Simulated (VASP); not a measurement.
# Te (Pm-3m) in VASP: further runs, part 2 of 2

VASP 6.6.1. Earlier steps stand in the parts before.

### Step 4. Relaxation of cell and atoms, r2SCAN, target pressure 45 GPa, at which the enthalpy is minimised

This run uses another cell than the first one, of 28.65 Å³/atom.

POSCAR

```
Te
1.0
    3.0600000000      0.0000000000      0.0000000000
    0.0000000000      3.0600000000      0.0000000000
    0.0000000000      0.0000000000      3.0600000000
Te
1
Direct
    0.0000000000      0.0000000000      0.0000000000
```

INCAR.step1

```
PREC = Accurate
ENCUT = 550
ISMEAR = -1
SIGMA = 0.1
LREAL = False
LASPH = True
NELM = 120
GGA = PE
ALGO = Normal
EDIFF = 1E-5
LWAVE = True
LCHARG = False
GGA_COMPAT = False
IBRION = 2
ISIF = 3
EDIFFG = -0.005
NELMIN = 4
NSW = 100
```

INCAR.step2

```
PREC = Accurate
ENCUT = 550
EDIFF = 1E-7
ISMEAR = -1
SIGMA = 0.1
LREAL = False
LASPH = True
NELM = 120
ALGO = Normal
ISIF = 3
LWAVE = False
LCHARG = False
METAGGA = R2SCAN
LMIXTAU = True
IBRION = 2
NSW = 80
EDIFFG = -0.03
PSTRESS = 450.0
ISTART = 1
GGA_COMPAT = False
NELMIN = 4
```

KPOINTS

```
Automatic mesh
0
Gamma
  8 8 8
```

Potentials or basis: VASP PAW PBE potentials, release 64 (Te).

Command:

```
$ cat potpaw_PBE.64/Te/POTCAR > POTCAR
$ cp INCAR.step1 INCAR
$ mpirun -np 1 vasp_std > vasp.out
$ cp INCAR.step2 INCAR
$ mpirun -np 1 vasp_std > vasp.out
```

OUTCAR:

```text
PREC = Accurate
   ENCUT = 550
   EDIFF = 1E-7
   ISMEAR = -1
   LREAL = False
   LASPH = True
   NELM = 120
   ISIF = 3
   METAGGA = R2SCAN
   IBRION = 2
   NSW = 80
   EDIFFG = -0.03
   PSTRESS = 450.0
   ISTART = 1
   NELMIN = 4

 ion  position               nearest neighbor table
   1  0.000  0.000  0.000-

  LATTYP: Found a simple cubic cell.
 ALAT       =     3.0600000000

  Lattice vectors:

 A1 = (   3.0600000000,   0.0000000000,   0.0000000000)
 A2 = (   0.0000000000,   3.0600000000,   0.0000000000)
 A3 = (   0.0000000000,   0.0000000000,   3.0600000000)

Analysis of symmetry for initial positions (statically):
=====================================================================
 Subroutine PRICEL returns:
 Original cell was already a primitive cell.

 Routine SETGRP: Setting up the symmetry group for a
 simple cubic supercell.

[... 166 lines left out ...]

 E-fermi :   8.2625     XC(G=0): -10.3520

 val. band max:        8.2087157553   @ k =   0.1250   0.1250   0.1250
 cond. band min:       8.2852968151   @ k =   0.2500   0.1250   0.0000
 fundamental gap:      0.0765810597
 Fermi energy:         8.2625143961

 k-point     1 :       0.0000    0.0000    0.0000
  band No.  band energies     occupation
      1      -7.1642      2.00000
      2       9.6006      0.00000
      3       9.6006      0.00000
      4       9.6006      0.00000
      5      14.3749      0.00000
      6      14.3749      0.00000
      7      16.0451      0.00000
[... 377 lines left out ...]
--------------------------------------- Ionic step        5  -------------------------------------------

 number of electron       5.9999999 magnetization

 Free energy of the ion-electron system (eV)
  ---------------------------------------------------
  ext. energy  EPLUGINS =         0.00000000
  ---------------------------------------------------
  free energy    TOTEN  =       -24.30853949 eV

  energy without entropy =      -24.29302459  energy(sigma->0) =      -24.30078204

 E-fermi :  12.3564     XC(G=0): -11.5232

 val. band max:       12.3504448512   @ k =   0.5000   0.5000   0.0000
 cond. band min:      12.6122473954   @ k =   0.5000   0.5000   0.1250
 fundamental gap:      0.2618025442
 Fermi energy:        12.3563968724

 k-point     1 :       0.0000    0.0000    0.0000
  band No.  band energies     occupation
      1      -5.7545      2.00000
      2      13.8797      0.00000
      3      13.8797      0.00000
      4      13.8797      0.00000
      5      18.0682      0.00000
      6      18.0682      0.00000
      7      21.4018      0.00000
[... 262 lines left out ...]
  energy  without entropy=      -24.2930245896  energy(sigma->0) =      -24.30078204

  enthalpy is  TOTEN    =       -17.9895708023 eV   P V=        6.3189686864

 reached required accuracy - stopping structural energy minimisation
```

OUTCAR.step1:

```text
PREC = Accurate
   ENCUT = 550
   ISMEAR = -1
   LREAL = False
   LASPH = True
   NELM = 120
   GGA = PE
   EDIFF = 1E-5
   IBRION = 2
   ISIF = 3
   EDIFFG = -0.005
   NELMIN = 4
[... 627 lines left out ...]
 fundamental gap:      0.1485563088
 Fermi energy:         6.3939344821

 k-point     1 :       0.0000    0.0000    0.0000
  band No.  band energies     occupation
      1      -7.2030      2.00000
      2       7.5171      0.00003
      3       7.5171      0.00003
      4       7.5171      0.00003
      5      12.3918      0.00000
      6      12.3918      0.00000
      7      12.8028      0.00000
[... 258 lines left out ...]
  FREE ENERGIE OF THE ION-ELECTRON SYSTEM (eV)
  ---------------------------------------------------
  free  energy   TOTEN  =        -3.1120124934 eV

  energy  without entropy=       -3.0930385976  energy(sigma->0) =       -3.10252555

 reached required accuracy - stopping structural energy minimisation
```

It took 2.6 min on 1 thread of Intel Xeon (Emerald Rapids), shared host; peak memory 0.16 GiB.

What came out:

```
Free energy                                                : -24.3085 eV
Relaxed volume                                             : 22.50 Å³/atom
Relaxed cell                                               : a = 2.823 Å, b = 2.823 Å, c = 2.823 Å, α = 90.00°, β = 90.00°, γ = 90.00°
Space group after relaxing (to 0.1 Å)                      : Pm-3m (No. 221)
Energy change on relaxing (the run minimises the enthalpy) : +931.7 meV/atom
Ionic steps                                                : 5
Pressure after relaxing                                    : 45.0 GPa
Band gap on the k mesh                                     : zero (bands 3 and 4 overlap by 9.24 eV)
```

The path:
| step | energy change (eV) | largest force (eV/Å) | pressure (GPa) | volume (Å³) |
| --- | --- | --- | --- | --- |
| 1 | 0.0000 | 0.0000 | 9.49 | 28.65 |
| 2 | 21.5750 | 0.0000 | 907.42 | 9.56 |
| 3 | 0.5717 | 0.0000 | 32.77 | 23.99 |
| 4 | 0.7138 | 0.0000 | 37.75 | 23.34 |
| 5 | 0.9317 | 0.0000 | 45.03 | 22.50 |

Final structure:
```cif
data_structure
_symmetry_space_group_name_H-M 'P 1'
_symmetry_Int_Tables_number 1
_cell_length_a 2.8230
_cell_length_b 2.8230
_cell_length_c 2.8230
_cell_angle_alpha 90.000
_cell_angle_beta 90.000
_cell_angle_gamma 90.000
_cell_volume 22.50
loop_
_atom_site_label
_atom_site_type_symbol
_atom_site_fract_x
_atom_site_fract_y
_atom_site_fract_z
_atom_site_occupancy
Te1 Te 0.00000 0.00000 0.00000 1
```

Caveat: the cell is relaxed towards a set pressure, so the run minimises the enthalpy, not the energy; the volume moved by over 15 % at a fixed basis, so the end points are rough; the PAW data sets were made with another functional, which shifts forces and pressure a little; spin-orbit coupling is left out, which moves the levels of the heavy elements.

### Step 5. Overview

| task | cell | gap on the mesh (eV) | pressure (GPa) |
| --- | --- | --- | --- |
| single point | a = 3.196 Å, 1 atom | none | 0.0 |
| single point | a = 3.006 Å, 1 atom | none | 15.1 |
| relaxation of cell and atoms | relaxed to 45 GPa from a = 3.060 Å, 1 atom | none | 45.0 |

Alike in all rows: level r2SCAN; potentials or basis VASP PAW PBE potentials, release 64 (Te); no spin polarisation; k mesh 8 × 8 × 8; cutoff (eV) 550; smearing fermi-dirac 0.1 eV.

Caveats: the PAW data sets were made with another functional, which shifts forces and pressure a little; spin-orbit coupling is left out, which moves the levels of the heavy elements; the cell stands under pressure (at least some runs); the cell is relaxed towards a set pressure, so the run minimises the enthalpy, not the energy (at least some runs); the volume moved by over 15 % at a fixed basis, so the end points are rough (at least some runs).

Total energies depend on the potentials used, so only differences within one code and one set of settings carry meaning.

The gap in the log of VASP goes by the Fermi energy; the results here count the filled bands.